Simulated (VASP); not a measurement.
Set up this calculation in VASP 6.6.1, as the native input.

| Item | Value |
| --- | --- |
| Task | single point |
| Functional | PBE |
| Potentials or basis | VASP PAW PBE potentials, release 64 (B, Ru_pv) |
| Cutoff | 500 eV |
| k mesh | 5 × 5 × 4 |
| Occupations | gaussian, width 0.2 eV |
| Spin | no spin polarisation |
| Dipole correction | no |
| Further INCAR settings | ALGO = Normal; EDIFF = 1e-06; NBANDS = 32 |

The structure of B2Ru3 lies in POSCAR:

```
B2Ru3
1.0
    4.0622330768      0.0000000028      0.0000000000
   -2.0311165408      3.5179970392      0.0000000000
    0.0000000000      0.0000000000      4.1851715368
B Ru
2 3
Direct
    0.3333333333      0.6666666667      0.2606064493
    0.6666666667      0.3333333333      0.2606064493
    0.3333333333      0.6666666667      0.7605056154
    0.6666666667      0.3333333333      0.7605056154
    0.0000000000      0.0000000000      0.2603590704
```

The cell was generated, and may not be a known phase.

One way to write it, as run:

INCAR

```
ALGO = Normal
EDIFF = 1E-6
ENCUT = 500
GGA = PE
GGA_COMPAT = F
ISIF = 2
ISMEAR = 0
LASPH = T
LCHARG = F
LREAL = F
LWAVE = F
NBANDS = 32
NELM = 120
PREC = Accurate
SIGMA = 0.2
```

KPOINTS

```
k-points
0
Gamma
  5 5 4
```

Potentials or basis: VASP PAW PBE potentials, release 64 (B, Ru_pv).

The run is started by

```console
$ cat potpaw_PBE.64/B/POTCAR potpaw_PBE.64/Ru_pv/POTCAR > POTCAR
$ mpirun -np 1 vasp_std > vasp.out
```

It gave:

```json
{
 "Pressure": "0.6 GPa",
 "Largest force": "0.004 eV/Å",
 "Band gap on the k mesh": "zero (bands 24 and 25 overlap by 1.05 eV)"
}
```

Caveat: the k points lie up to 0.38 Å⁻¹ apart, too coarse for converged energies and pressures of a metal.

It took 57 s on 1 thread of Intel Xeon 8259CL (shared host), peak memory 0.18 GiB.
